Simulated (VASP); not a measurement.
# ZnSeS (P1) in VASP: further runs

ZnSeS is run at these levels: PBE; tasks: relaxation of cell and atoms.

Everything below comes from runs of VASP 6.6.1. Logs are shortened: lines on timing, memory, paths and dates and some standing lists are left out, and cuts for length are marked.

## 1. The cell of the first run

The typed cell holds 6 atoms: a = 4.048 Å, b = 5.140 Å, c = 7.833 Å, α = 76.64°, β = 85.61°, γ = 67.96°.

## 2. Relaxation of cell and atoms, PBE

INCAR reads:

```
SYSTEM = ZnSeS
PREC = Accurate
ENCUT = 600
EDIFF = 1E-6
ISMEAR = 0
SIGMA = 0.1
LREAL = .False.
LASPH = .True.
NELM = 60
ALGO = Normal
ISIF = 3
LWAVE = .False.
LCHARG = .False.
GGA = PE
IBRION = 2
NSW = 90
EDIFFG = -0.04
```

KPOINTS reads:

```
Automatic mesh
0
Gamma
  4 4 2
  0 0 0
```

POSCAR reads:

```
ZnSeS
1.0
    4.0477335673      0.0000000000      0.0000000000
    1.9284767919      4.7644515217      0.0000000000
    0.5993345591      1.7105707474      7.6202578288
Zn Se S
2 2 2
Direct
    0.5178585013      0.9609200420      0.9517272887
    0.6054147784      0.4393813473      0.4439185171
    0.4924580947      0.4883652729      0.1366989569
    0.4310054760      0.0284577618      0.6384171539
    0.9171143267      0.0829666412      0.0776658771
    0.0361488228      0.4999089349      0.5849055396
```

Potentials or basis: VASP PAW PBE potentials, release 64 (Zn, Se, S).

Started as:

```bash
> cat potpaw_PBE.64/Zn/POTCAR potpaw_PBE.64/Se/POTCAR potpaw_PBE.64/S/POTCAR > POTCAR
> mpirun -np 1 vasp_std > vasp.out
```

OUTCAR:

```text
SYSTEM = ZnSeS
   PREC = Accurate
   ENCUT = 600
   EDIFF = 1E-6
   ISMEAR = 0
   LREAL = .False.
   LASPH = .True.
   NELM = 60
   ISIF = 3
   GGA = PE
   IBRION = 2
   NSW = 90
   EDIFFG = -0.04

 ion  position               nearest neighbor table
   1  0.518  0.961  0.952-   5 2.30   4 2.43   5 2.46   3 2.56
   2  0.605  0.439  0.444-   6 2.28   6 2.42   3 2.42   4 2.60
   3  0.492  0.488  0.137-   5 2.27   2 2.42   1 2.56
   4  0.431  0.028  0.638-   6 2.31   1 2.43   2 2.60
   5  0.917  0.083  0.078-   3 2.27   1 2.30   1 2.46
   6  0.036  0.500  0.585-   2 2.28   4 2.31   2 2.42

  LATTYP: Found a triclinic cell.
 ALAT       =     5.2145227569
 B/A-ratio  =     0.9856978136
 C/A-ratio  =     2.0401674156
 COS(alpha) =     0.0274566752
 COS(beta)  =     0.5207715985
 COS(gamma) =     0.6944562141

  Lattice vectors:

 A1 = (  -2.1192567754,   4.7644515217,   0.0000000000)
 A2 = (   1.9284767919,   4.7644515217,   0.0000000000)
 A3 = (  -6.7663249018,   3.0538807743,  -7.6202578288)

Analysis of symmetry for initial positions (statically):
=====================================================================
 Subroutine PRICEL returns:
 Original cell was already a primitive cell.

 Routine SETGRP: Setting up the symmetry group for a
 triclinic supercell.

 Subroutine GETGRP returns: Found  1 space group operations
 (whereof  1 operations were pure point group operations)
 out of a pool of  2 trial point group operations.

The static configuration has the point symmetry C_1 .

Analysis of symmetry for dynamics (positions and initial velocities):
=====================================================================
 Subroutine PRICEL returns:
 Original cell was already a primitive cell.

 Routine SETGRP: Setting up the symmetry group for a
 triclinic supercell.

 Subroutine GETGRP returns: Found  1 space group operations
 (whereof  1 operations were pure point group operations)
 out of a pool of  2 trial point group operations.

The dynamic configuration has the point symmetry C_1 .

 Subroutine INISYM returns: Found  1 space group operations
 (whereof  1 operations are pure point group operations),
 and found     1 'primitive' translations

----------------------------------------------------------------------------------------

                                     Primitive cell

[... 93 lines left out ...]
   EDIFF  = 0.1E-05   stopping-criterion for ELM
   LREAL  =      F    real-space projection
   EDIFFG = -.4E-01   stopping-criterion for IOM
   NSW    =     90    number of steps for IOM
   IBRION =      2    ionic relax: 0-MD 1-quasi-New 2-CG
   NFREE  =      1    steps in history (QN), initial steepest desc. (CG)
   ISIF   =      3    stress and relaxation
   ISYM   =      2    0-nonsym 1-usesym 2-fastsym
   POTIM  = 0.5000    time-step for ionic-motion
   TEBEG  =    0.0;   TEEND  =   0.0 temperature during run
   PSTRESS=    0.0 pullay stress
   NELECT =      48.0000    total number of electrons
   NUPDOWN=      -1.0000    fix difference up-down
   EMIN   =  10.00;   EMAX   =-10.00  energy-range for DOS
   EFERMI =   0.00;   METHOD = LEGACY
   ISMEAR =     0;   SIGMA  =   0.10  broadening in eV -4-tet -1-fermi 0-gaus
   EFERMI_NEDOS =   21; number of points for ismear=-14 and -15
   IALGO  =     38    algorithm
   IMIX   =      4    mixing-type and parameters
     AMIX     =   0.40;   BMIX     =  1.00
     AMIX_MAG =   1.60;   BMIX_MAG =  1.00
  volume/ion in A,a.u.               =      24.49       165.29
  Fermi-wavevector in a.u.,A,eV,Ry     =   1.127432  2.130538 17.294409  1.271103
  Thomas-Fermi vector in A             =   2.264118
   LORBIT       =      0    0 simple, 1 ext, 2 COOP (PROOUT), +10 PAW based schemes
   GGA     = PE    functional components
   LHFCALC =     F    Hartree Fock is set to
   AEXX    =    0.0000 exact exchange contribution
   IVDW    =     0    specifies the selected vdW correction
   LEPSILON=     F    determine dielectric tensor
   LRPA    =     F    only Hartree local field effects (RPA)
 conjugate gradient relaxation of ions
 non-spin polarized calculation
 Gauss-broadening in eV      SIGMA  =   0.10
  energy-cutoff  :      600.00
  volume of cell :      146.96
 maximum number of plane-waves:      4940
   NGX = 17   NGY = 21   NGZ = 31

--------------------------------------- Ionic step        1  -------------------------------------------

 number of electron      48.0000005 magnetization

 Free energy of the ion-electron system (eV)
  ---------------------------------------------------
  ext. energy  EPLUGINS =         0.00000000
  ---------------------------------------------------
  free energy    TOTEN  =       -18.92182005 eV

  energy without entropy =      -18.92182000  energy(sigma->0) =      -18.92182002

------------------------ aborting loop because EDIFF is reached ----------------------------------------

  FORCE on cell =-STRESS in cart. coord.  units (eV):
  Direction    XX          YY          ZZ          XY          YZ          ZX
  --------------------------------------------------------------------------------------
  -------------------------------------------------------------------------------------
  Total        0.5054775      1.9584637      0.4334789      0.3283396      0.6053758      0.3013869
  in kB        5.5108413     21.3516583      4.7258952      3.5796405      6.5999578      3.2857946
  external PRESSURE =      10.5294649 kB  Pullay stress =       0.0000000 kB
[... 101 lines left out ...]
  FREE ENERGIE OF THE ION-ELECTRON SYSTEM (eV)
  ---------------------------------------------------
  free  energy   TOTEN  =       -18.9494792149 eV

  energy  without entropy=      -18.9494791880  energy(sigma->0) =      -18.94947920

[... ionic steps 4 to 17 ...]

--------------------------------------- Ionic step       18  -------------------------------------------

 number of electron      48.0000009 magnetization

------------------------ aborting loop because EDIFF is reached ----------------------------------------
[... 75 lines left out ...]
--------------------------------------- Ionic step       20  -------------------------------------------

 number of electron      48.0000009 magnetization

 Free energy of the ion-electron system (eV)
  ---------------------------------------------------
  ext. energy  EPLUGINS =         0.00000000
  ---------------------------------------------------
  free energy    TOTEN  =       -19.00918928 eV

  energy without entropy =      -19.00918928  energy(sigma->0) =      -19.00918928

 E-fermi :   1.6840     XC(G=0):  -8.5627

 val. band max:        1.2230369389   @ k =   0.2500   0.5000  -0.0000
 cond. band min:       2.1387851087   @ k =   0.5000   0.0000   0.5000
 fundamental gap:      0.9157481698
 Fermi energy:         1.6840127172

 k-point     1 :       0.0000    0.0000    0.0000
  band No.  band energies     occupation
      1     -13.0412      2.00000
      2     -12.7038      2.00000
      3      -9.5851      2.00000
      4      -9.3323      2.00000
      5      -5.4047      2.00000
      6      -5.3831      2.00000
[... 642 lines left out ...]
  FREE ENERGIE OF THE ION-ELECTRON SYSTEM (eV)
  ---------------------------------------------------
  free  energy   TOTEN  =       -19.0091892779 eV

  energy  without entropy=      -19.0091892779  energy(sigma->0) =      -19.00918928

 reached required accuracy - stopping structural energy minimisation
```

CONTCAR:

```text
ZnSeS
   1.00000000000000
     4.0098977552861497    0.1099394229910871    0.0685707787678658
     2.0425304841440486    5.0560396690077498    0.2283481521610411
     0.7699705316005586    2.1182797739739820    7.7502997670089266
  Zn              Se              S
     2     2     2
Direct
     0.5149502283787132    0.9703825182940773    0.9569253961967752
     0.6162975355346434    0.4266244956876489    0.4381238446694370
     0.5020691166457326    0.4852266528075320    0.1356739699850070
     0.4390870104229408    0.0361616733980419    0.6472484728779905
     0.9027817464550111    0.0866454827498657    0.0801378431851282
     0.0248143624629568    0.4949591771628293    0.5752238063856658

  0.00000000E+00  0.00000000E+00  0.00000000E+00
  0.00000000E+00  0.00000000E+00  0.00000000E+00
  0.00000000E+00  0.00000000E+00  0.00000000E+00
  0.00000000E+00  0.00000000E+00  0.00000000E+00
  0.00000000E+00  0.00000000E+00  0.00000000E+00
  0.00000000E+00  0.00000000E+00  0.00000000E+00
```

Run time: 17 min. Hardware: 1 thread of Oxide Virtual Turin-like, shared host; peak memory 0.32 GiB.

What came out:

```
Free energy                           : -19.0092 eV
Relaxed volume                        : 25.58 Å³/atom
Relaxed cell                          : a = 4.012 Å, b = 5.458 Å, c = 8.071 Å, α = 71.40°, β = 83.17°, γ = 66.41°
Space group after relaxing (to 0.1 Å) : P1 (No. 1)
Energy gained by relaxing             : 14.6 meV/atom
Ionic steps                           : 20
Pressure after relaxing               : -0.1 GPa
Largest force after relaxing          : 0.031 eV/Å
Band gap on the k mesh                : 0.92 eV (least direct gap 1.06 eV)
```

Forces on the atoms (eV/Å):
```
Zn  -0.017  0.013 -0.003
Zn  -0.004 -0.018  0.006
Se   0.019  0.000  0.008
Se  -0.003 -0.025 -0.005
S    0.007  0.028  0.010
S   -0.002  0.001 -0.016
```

Stress tensor (GPa, compression positive):
```
-0.03 -0.04 -0.04
-0.04 -0.15  0.05
-0.04  0.05 -0.06
```

Step by step:
```
step  energy change (eV)  largest force (eV/Å)  pressure (GPa)  volume (Å³)
   1              0.0000                0.0749            1.05       146.96
   2             -0.0264                0.2464           -0.21       150.40
   3             -0.0277                0.3202           -0.67       151.67
   4             -0.0477                0.2169           -0.55       152.20
   5             -0.0590                0.2324           -0.35       152.88
   6             -0.0675                0.1383            0.03       151.87
   7             -0.0679                0.1400            0.08       151.65
   8             -0.0720                0.1040            0.09       151.56
   9             -0.0760                0.1038            0.14       151.40
  10             -0.0762                0.1260            0.15       151.35
  11             -0.0798                0.1283           -0.05       152.05
  12             -0.0813                0.1578           -0.21       152.70
  13             -0.0840                0.0850           -0.05       152.63
  14             -0.0849                0.0849            0.09       152.56
  15             -0.0850                0.0932            0.15       152.55
  16             -0.0863                0.0660            0.07       152.90
  17             -0.0867                0.0631            0.04       153.15
  18             -0.0864                0.1086           -0.06       153.64
  19             -0.0868                0.0630            0.04       153.29
  20             -0.0874                0.0309           -0.08       153.50
```

Final structure:
```yaml
crystal:
  lattice:
    - [4.00990, 0.10994, 0.06857]
    - [2.04253, 5.05604, 0.22835]
    - [0.76997, 2.11828, 7.75030]
  atoms:
    - { symbol: Zn, position: [0.51495, 0.97038, 0.95693] }
    - { symbol: Zn, position: [0.61630, 0.42662, 0.43812] }
    - { symbol: Se, position: [0.50207, 0.48523, 0.13567] }
    - { symbol: Se, position: [0.43909, 0.03616, 0.64725] }
    - { symbol: S, position: [0.90278, 0.08665, 0.08014] }
    - { symbol: S, position: [0.02481, 0.49496, 0.57522] }
```

A k mesh can miss the band edges.

## 3. Relaxation of cell and atoms, PBE

This run uses another cell than the first one, of 25.49 Å³/atom.

INCAR reads:

```
SYSTEM = ZnSeS
ALGO = Normal ; EDIFF = 1E-7
EDIFFG = -0.04 ; ENCUT = 600
GGA = PE ; IBRION = 2
ISIF = 3 ; ISMEAR = 0
LASPH = .True. ; LCHARG = .False.
LREAL = .False. ; LWAVE = .False.
NELM = 100 ; NSW = 90
PREC = Accurate ; SIGMA = 0.1
```

KPOINTS reads:

```
k-points
0
Gamma
  6 4 2
  0 0 0
```

POSCAR reads:

```
ZnSeS
1.0
    4.0113162531      0.0000000000      0.0000000000
   -1.8501367743      4.9862344706      0.0000000000
   -0.9014048400     -2.4445022849      7.6466680045
Zn Se S
2 2 2
Direct
    0.5109204362      0.0242041232      0.9570036173
    0.9634419310      0.5785807380      0.4392459587
    0.0095478159      0.5112908655      0.1355814357
    0.5307420593      0.9705362131      0.6490218663
    0.0036436159      0.9069029469      0.0784107000
    0.4817041417      0.5084851132      0.5740697553
```

Potentials or basis: VASP PAW PBE potentials, release 64 (Zn, Se, S).

Started as:

```bash
> cat potpaw_PBE.64/Zn/POTCAR potpaw_PBE.64/Se/POTCAR potpaw_PBE.64/S/POTCAR > POTCAR
> mpirun -np 1 vasp_std > vasp.out
```

Wall time 2.6 min (1 thread of Oxide Virtual Turin-like, shared host); peak memory 0.34 GiB.

It converged, with:

| Item | Value |
| --- | --- |
| Free energy | -19.0018 eV |
| Pressure after relaxing | 0.2 GPa |
| Largest force after relaxing | 0.032 eV/Å |
| Band gap on the k mesh | 0.89 eV (least direct gap 1.06 eV) |

Forces on the atoms (eV/Å):
```
Zn   0.001  0.013 -0.010
Zn  -0.015  0.006 -0.012
Se   0.010 -0.009  0.011
Se   0.002  0.007 -0.003
S   -0.010  0.009 -0.001
S    0.011 -0.027  0.015
```

Final structure:
```xyz
6
Lattice="4.0113 0.0000 0.0000 -1.8501 4.9862 0.0000 -0.9014 -2.4445 7.6467" Properties=species:S:1:pos:R:3 pbc="T T T"
Zn    1.1420   -2.2187    7.3179
Zn    2.3983    1.8112    3.3588
Se   -1.0299    2.2180    1.0367
Se   -0.2517    3.2528    4.9629
S    -1.7340    4.3304    0.5996
S     0.4740    1.1321    4.3897
```

Levels at points of the mesh, in eV from the valence-band top:
```csv
k point,band 20,band 21,band 22,band 23,band 24,band 25,band 26,band 27,band 28
"(0.00, 0.00, 0.00)",-1.78,-1.59,-0.64,-0.37,-0.17,2.23,2.91,3.18,3.79
"(0.50, 0.00, 0.00)",-2.98,-1.18,-1.07,-0.51,-0.30,3.19,3.32,3.82,4.04
"(0.00, 0.50, 0.00)",-1.96,-1.51,-0.78,-0.47,-0.05,1.04,1.57,3.32,3.77
"(0.50, 0.50, 0.00)",-2.41,-1.99,-1.61,-0.83,-0.53,0.92,1.40,3.64,4.18
"(0.00, 0.00, 0.50)",-2.06,-0.98,-0.66,-0.47,-0.30,2.86,2.96,3.49,3.87
"(0.50, 0.00, 0.50)",-2.17,-1.82,-0.66,-0.43,-0.29,2.66,3.20,3.26,3.89
"(0.00, 0.50, 0.50)",-2.05,-1.19,-0.62,-0.53,-0.30,1.07,1.66,3.27,3.78
"(0.50, 0.50, 0.50)",-2.39,-2.33,-1.59,-0.87,-0.58,0.89,1.39,3.61,3.99
```

Caveat: the relaxation stopped at its first step, so nothing moved.
